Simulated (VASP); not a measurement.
# La2Mg4Au (P1) in VASP: single point with PBE

Aim: the single point of La2Mg4Au with PBE.

Everything below comes from runs of VASP 6.6.1. Logs are shortened: lines on timing, memory, paths and dates and some standing lists are left out, and cuts for length are marked.

## (1) The cell of the first run

The typed cell holds 7 atoms: a = 4.586 Å, b = 5.905 Å, c = 8.195 Å, α = 88.64°, β = 89.95°, γ = 70.16°.

## (2) Single point, PBE

Input file INCAR:

```
ALGO = Normal ; EDIFF = 1E-6
ENCUT = 520 ; GGA = PE
GGA_COMPAT = False ; ISIF = 2
ISMEAR = -1 ; LASPH = True
LCHARG = True ; LELF = True
LMAXMIX = 6 ; LREAL = False
LVHAR = True ; LWAVE = False
NBANDS = 30 ; NELM = 200
PREC = Accurate ; SIGMA = 0.1
```

Input file KPOINTS:

```
k-points
0
Gamma
  4 3 3
```

Input file POSCAR:

```
La2Mg4Au
1.0
    4.5848320000      0.1214080000     -0.0026320000
    2.1498350000     -5.4988140000     -0.0691990000
    0.0047150000     -0.1035460000     -8.1940880000
Au La Mg
1 2 4
Direct
    0.8231250000      0.3880740000      0.7594160000
    0.1567390000      0.8606360000      0.7621700000
    0.9112720000      0.1336490000      0.2576540000
    0.2888460000      0.2802420000      0.9698960000
    0.7034410000      0.5844810000      0.4402430000
    0.5945960000      0.7321360000      0.0893370000
    0.4385120000      0.3177950000      0.5474270000
```

Potentials or basis: VASP PAW PBE potentials, release 64 (Au, La, Mg).

Started as:

```
cat potpaw_PBE.64/Au/POTCAR potpaw_PBE.64/La/POTCAR potpaw_PBE.64/Mg/POTCAR > POTCAR
mpirun -np 1 vasp_std > vasp.out
```

OUTCAR:

```text
EDIFF = 1E-6
   ENCUT = 520
   GGA = PE
   ISIF = 2
   ISMEAR = -1
   LASPH = True
   LREAL = False
   NELM = 200
   PREC = Accurate

 ion  position               nearest neighbor table
   1  0.823  0.388  0.759-   7 2.61   4 2.64   5 2.81   2 2.97   4 3.22   7 3.22   2 3.37   6 3.37
                             2 3.61
   2  0.157  0.861  0.762-   1 2.97   4 3.26   6 3.27   1 3.37   7 3.53   1 3.61   5 3.65   4 3.65

   3  0.911  0.134  0.258-   5 2.95   7 3.17   4 3.20   6 3.48   6 3.53   4 3.56   6 3.58
   4  0.289  0.280  0.970-   1 2.64   6 3.19   3 3.20   1 3.22   2 3.26   7 3.55   6 3.55   3 3.56
                             6 3.56   2 3.65
   5  0.703  0.584  0.440-   7 2.44   1 2.81   3 2.95   6 2.98   7 3.31   2 3.65
   6  0.595  0.732  0.089-   5 2.98   4 3.19   2 3.27   1 3.37   3 3.48   3 3.53   4 3.55   4 3.56
                             3 3.58
   7  0.439  0.318  0.547-   5 2.44   1 2.61   3 3.17   1 3.22   5 3.31   2 3.53   4 3.55

  LATTYP: Found a triclinic cell.
 ALAT       =     5.9045350736
 B/A-ratio  =     0.7767656352
 C/A-ratio  =     1.3878727904
 COS(alpha) =     0.0008145072
 COS(beta)  =     0.0236956101
 COS(gamma) =     0.3393258678

  Lattice vectors:

 A1 = (  -2.1498350000,   5.4988140000,   0.0691990000)
 A2 = (  -4.5848320000,  -0.1214080000,   0.0026320000)
 A3 = (  -0.0047150000,   0.1035460000,   8.1940880000)

Analysis of symmetry for initial positions (statically):
=====================================================================
 Subroutine PRICEL returns:
 Original cell was already a primitive cell.

 Routine SETGRP: Setting up the symmetry group for a
 triclinic supercell.

 Subroutine GETGRP returns: Found  1 space group operations
 (whereof  1 operations were pure point group operations)
 out of a pool of  2 trial point group operations.

The static configuration has the point symmetry C_1 .

Analysis of symmetry for dynamics (positions and initial velocities):
=====================================================================
 Subroutine PRICEL returns:
 Original cell was already a primitive cell.

 Routine SETGRP: Setting up the symmetry group for a
 triclinic supercell.

 Subroutine GETGRP returns: Found  1 space group operations
 (whereof  1 operations were pure point group operations)
 out of a pool of  2 trial point group operations.

The dynamic configuration has the point symmetry C_1 .

 Subroutine INISYM returns: Found  1 space group operations
 (whereof  1 operations are pure point group operations),
 and found     1 'primitive' translations

----------------------------------------------------------------------------------------

                                     Primitive cell

  volume of cell :     208.6886

  direct lattice vectors                    reciprocal lattice vectors
     4.584832000  0.121408000 -0.002632000     0.215874726  0.084410976 -0.000942456
     2.149835000 -5.498814000 -0.069199000     0.004768350 -0.180021809  0.002277620
     0.004715000 -0.103546000 -8.194088000    -0.000109609  0.001493169 -0.122058139

  length of vectors
     4.586439937  5.904535074  8.194743569     0.231793008  0.180099352  0.122067321

  position of ions in fractional coordinates (direct lattice)
     0.823125000  0.388074000  0.759416000
     0.156739000  0.860636000  0.762170000
     0.911272000  0.133649000  0.257654000
     0.288846000  0.280242000  0.969896000
     0.703441000  0.584481000  0.440243000
     0.594596000  0.732136000  0.089337000
     0.438512000  0.317795000  0.547427000

  ion indices of the primitive-cell ions
   primitive index   ion index
                 1           1
                 2           2
                 3           3
                 4           4
                 5           5
                 6           6
                 7           7

----------------------------------------------------------------------------------------

 KPOINTS: k-points

Automatic generation of k-mesh.
 Grid dimensions read from file:
 generate k-points for:    4    3    3

 Generating k-lattice:

  Cartesian coordinates                     Fractional coordinates (reciprocal lattice)
     0.053968681  0.021102744 -0.000235614     0.250000000  0.000000000 -0.000000000
     0.001589450 -0.060007270  0.000759207     0.000000000  0.333333333  0.000000000
    -0.000036536  0.000497723 -0.040686046     0.000000000  0.000000000  0.333333333

  Length of vectors
     0.057948252  0.060033117  0.040689107

  Shift w.r.t. Gamma in fractional coordinates (k-lattice)
     0.000000000  0.000000000  0.000000000

 Subroutine IBZKPT returns following result:
 ===========================================

 Found     19 irreducible k-points:

 Following reciprocal coordinates:
            Coordinates               Weight
  0.000000  0.000000  0.000000      1.000000
  0.250000 -0.000000 -0.000000      2.000000
  0.500000 -0.000000 -0.000000      1.000000
 -0.000000  0.333333  0.000000      2.000000
  0.250000  0.333333  0.000000      2.000000
  0.500000  0.333333  0.000000      2.000000
[... 11 lines left out ...]
  0.500000 -0.333333  0.333333      2.000000
 -0.250000 -0.333333  0.333333      2.000000
   k-points           NKPTS =     19   k-points in BZ     NKDIM =     19   number of bands    NBANDS=     30
   number of dos      NEDOS =    301   number of ions     NIONS =      7
   total plane-waves  NPLWV = 110592
   dimension x,y,z NGX =    36 NGY =   48 NGZ =   64
   dimension x,y,z NGXF=    72 NGYF=   96 NGZF=  128
   ions per type =               1   2   4
   NGX,Y,Z   is equivalent  to a cutoff of  13.05, 13.51, 12.98 a.u.
   NGXF,Y,Z  is equivalent  to a cutoff of  26.10, 27.03, 25.97 a.u.
 SYSTEM =  unknown system
   PREC   = accura    normal or accurate (medium, high low for compatibility)
   ISTART =      0    job   : 0-new  1-cont  2-samecut
   ICHARG =      2    charge: 1-file 2-atom 10-const
   ISPIN  =      1    spin polarized calculation?
   LNONCOLLINEAR =      F non collinear calculations
   LSORBIT =      F    spin-orbit coupling
   LASPH  =      T    aspherical Exc in radial PAW
   ENCUT  =  520.0 eV  38.22 Ry    6.18 a.u.   8.53 10.98 15.24*2*pi/ulx,y,z
   NELM   =    200;   NELMIN=  2; NELMDL= -5     # of ELM steps
   EDIFF  = 0.1E-05   stopping-criterion for ELM
   LREAL  =      F    real-space projection
   EDIFFG = 0.1E-04   stopping-criterion for IOM
   NSW    =      0    number of steps for IOM
   IBRION =     -1    ionic relax: 0-MD 1-quasi-New 2-CG
   NFREE  =      0    steps in history (QN), initial steepest desc. (CG)
   ISIF   =      2    stress and relaxation
   ISYM   =      2    0-nonsym 1-usesym 2-fastsym
   POTIM  = 0.5000    time-step for ionic-motion
   TEBEG  =    0.0;   TEEND  =   0.0 temperature during run
   PSTRESS=    0.0 pullay stress
   NELECT =      41.0000    total number of electrons
   NUPDOWN=      -1.0000    fix difference up-down
   EMIN   =  10.00;   EMAX   =-10.00  energy-range for DOS
   EFERMI =   0.00;   METHOD = LEGACY
   ISMEAR =    -1;   SIGMA  =   0.10  broadening in eV -4-tet -1-fermi 0-gaus
   EFERMI_NEDOS =   21; number of points for ismear=-14 and -15
   IALGO  =     38    algorithm
   IMIX   =      4    mixing-type and parameters
     AMIX     =   0.40;   BMIX     =  1.00
     AMIX_MAG =   1.60;   BMIX_MAG =  1.00
  volume/ion in A,a.u.               =      29.81       201.19
  Fermi-wavevector in a.u.,A,eV,Ry     =   0.951707  1.798465 12.323421  0.905746
  Thomas-Fermi vector in A             =   2.080202
   LORBIT       =      0    0 simple, 1 ext, 2 COOP (PROOUT), +10 PAW based schemes
   GGA     = PE    functional components
   LHFCALC =     F    Hartree Fock is set to
   AEXX    =    0.0000 exact exchange contribution
   IVDW    =     0    specifies the selected vdW correction
   LEPSILON=     F    determine dielectric tensor
   LRPA    =     F    only Hartree local field effects (RPA)
 non-spin polarized calculation
  energy-cutoff  :      520.00
  volume of cell :      208.69
 maximum number of plane-waves:      5642
 NGX is ok and might be reduce to    36
   NGX = 17   NGY = 21   NGZ = 31

 number of electron      41.0000000 magnetization

 Free energy of the ion-electron system (eV)
  ---------------------------------------------------
  ext. energy  EPLUGINS =         0.00000000
  ---------------------------------------------------
  free energy    TOTEN  =       -18.82359368 eV

  energy without entropy =      -18.60442504  energy(sigma->0) =      -18.71400936

 E-fermi :   4.4169     XC(G=0):  -8.7531

 val. band max:        4.4050828072   @ k =   0.0000   0.3333   0.3333
 cond. band min:       4.4245729357   @ k =   0.2500   0.3333   0.3333
 fundamental gap:      0.0194901285
 Fermi energy:         4.4168988132

 k-point     1 :       0.0000    0.0000    0.0000
  band No.  band energies     occupation
      1     -28.9123      2.00000
      2     -28.8611      2.00000
      3     -12.6967      2.00000
      4     -12.6498      2.00000
      5     -12.6082      2.00000
      6     -12.5456      2.00000
[... 22 lines left out ...]
     29       5.7277      0.00000
     30       5.7847      0.00000

 k-point     2 :       0.2500   -0.0000   -0.0000
  band No.  band energies     occupation
      1     -28.9095      2.00000
      2     -28.8586      2.00000
      3     -12.6879      2.00000
      4     -12.6566      2.00000
      5     -12.6057      2.00000
      6     -12.5869      2.00000
[... 22 lines left out ...]
     29       5.7848      0.00000
     30       5.8088      0.00000

 k-point     3 :       0.5000   -0.0000   -0.0000
  band No.  band energies     occupation
      1     -28.9067      2.00000
      2     -28.8561      2.00000
      3     -12.6849      2.00000
      4     -12.6636      2.00000
      5     -12.6386      2.00000
      6     -12.5993      2.00000
[... 22 lines left out ...]
     29       5.7595      0.00000
     30       5.7831      0.00000

 k-point     4 :      -0.0000    0.3333    0.0000
  band No.  band energies     occupation
      1     -28.9115      2.00000
      2     -28.8610      2.00000
      3     -12.6926      2.00000
      4     -12.6818      2.00000
      5     -12.6178      2.00000
      6     -12.5476      2.00000
[... 22 lines left out ...]
     29       5.7477      0.00000
     30       5.7997      0.00000

 k-point     5 :       0.2500    0.3333    0.0000
  band No.  band energies     occupation
      1     -28.9096      2.00000
      2     -28.8585      2.00000
      3     -12.6875      2.00000
      4     -12.6572      2.00000
      5     -12.6110      2.00000
      6     -12.5816      2.00000
[... 22 lines left out ...]
     29       5.7452      0.00000
     30       5.8073      0.00000
[... 361 lines left out ...]
     29       5.7349      0.00000
     30       5.7562      0.00000

 k-point    17 :       0.2500   -0.3333    0.3333
  band No.  band energies     occupation
      1     -28.9086      2.00000
      2     -28.8587      2.00000
      3     -12.6926      2.00000
      4     -12.6578      2.00000
      5     -12.6090      2.00000
      6     -12.5852      2.00000
[... 22 lines left out ...]
     29       5.7697      0.00000
     30       5.7747      0.00000

 k-point    18 :       0.5000   -0.3333    0.3333
  band No.  band energies     occupation
      1     -28.9068      2.00000
      2     -28.8563      2.00000
      3     -12.6775      2.00000
      4     -12.6523      2.00000
      5     -12.6293      2.00000
      6     -12.5977      2.00000
[... 22 lines left out ...]
     29       5.7481      0.00000
     30       5.7847      0.00000

 k-point    19 :      -0.2500   -0.3333    0.3333
  band No.  band energies     occupation
      1     -28.9093      2.00000
      2     -28.8588      2.00000
      3     -12.6748      2.00000
      4     -12.6517      2.00000
      5     -12.6087      2.00000
      6     -12.5790      2.00000
[... 22 lines left out ...]
     29       5.7590      0.00000
     30       5.7873      0.00000

------------------------ aborting loop because EDIFF is reached ----------------------------------------

  FORCE on cell =-STRESS in cart. coord.  units (eV):
  Direction    XX          YY          ZZ          XY          YZ          ZX
  --------------------------------------------------------------------------------------
  -------------------------------------------------------------------------------------
  Total       -0.3214686      0.9647063      1.3418564     -2.2422295      0.8077481     -0.0700484
  in kB       -2.4680292      7.4063956     10.3019122    -17.2143991      6.2013713     -0.5377869
  external PRESSURE =       5.0800929 kB  Pullay stress =       0.0000000 kB

 VOLUME and BASIS-vectors are now :
 -----------------------------------------------------------------------------
  energy-cutoff  :      520.00
  volume of cell :      208.69
      direct lattice vectors                 reciprocal lattice vectors
     4.584832000  0.121408000 -0.002632000     0.215874726  0.084410976 -0.000942456
     2.149835000 -5.498814000 -0.069199000     0.004768350 -0.180021809  0.002277620
     0.004715000 -0.103546000 -8.194088000    -0.000109609  0.001493169 -0.122058139

 POSITION                                       TOTAL-FORCE (eV/Angst)
 -----------------------------------------------------------------------------------
      4.61177     -2.11265     -6.25174         0.080698     -0.895093     -0.311624
      2.57244     -4.79237     -6.30526        -0.710791      0.544155      0.441879
      4.46657     -0.65095     -2.12289         0.084477      1.585942      0.609730
      1.93136     -1.60636     -7.96757         1.135903     -0.424936      0.067254
      4.48377     -3.17413     -3.64969         1.636369     -2.519103     -0.116506
      4.30052     -3.96294     -0.78426         0.216594      0.370863      0.131756
      2.69629     -1.75094     -4.50881        -2.443251      1.338172     -0.822489
 -----------------------------------------------------------------------------------
    total drift:                               -0.000402     -0.000201     -0.000336

  FREE ENERGIE OF THE ION-ELECTRON SYSTEM (eV)
  ---------------------------------------------------
  free  energy   TOTEN  =       -18.8235936772 eV

  energy  without entropy=      -18.6044250389  energy(sigma->0) =      -18.71400936
```

Run time: 3.6 min. Hardware: 1 thread of Intel Xeon 8481C, shared host; peak memory 0.41 GiB.

What came out:

* Free energy: -18.8236 eV
* Pressure: 0.5 GPa
* Largest force: 3.006 eV/Å
* Band gap on the k mesh: zero (an odd number of electrons rules out a gap without spin polarisation)

Forces in eV/Å, atoms in the order of the input:
```
Au   0.081 -0.895 -0.312
La  -0.711  0.544  0.442
La   0.084  1.586  0.610
Mg   1.136 -0.425  0.067
Mg   1.636 -2.519 -0.117
Mg   0.217  0.371  0.132
Mg  -2.443  1.338 -0.822
```

Stress tensor (GPa, compression positive):
```
-0.25 -1.72 -0.05
-1.72  0.74  0.62
-0.05  0.62  1.03
```

Levels at points of the mesh, in eV from the Fermi level:
| k point | band 17 | band 18 | band 19 | band 20 | band 21 | band 22 | band 23 | band 24 | band 25 | band 26 |
| --- | --- | --- | --- | --- | --- | --- | --- | --- | --- | --- |
| (0.00, 0.00, 0.00) | -1.23 | -0.64 | -0.25 | 0.11 | 0.17 | 0.37 | 0.76 | 0.81 | 0.92 | 1.03 |
| (0.50, 0.00, 0.00) | -2.12 | -1.42 | -1.23 | -0.55 | -0.35 | -0.10 | 0.53 | 0.81 | 0.96 | 1.11 |

Caveat: the k points lie up to 0.38 Å⁻¹ apart, too coarse for converged energies and pressures of a metal; spin-orbit coupling is left out, which moves the levels of the heavy elements; forces of over 1 eV/Å act on the atoms, so gaps and moduli don't describe the material at rest.
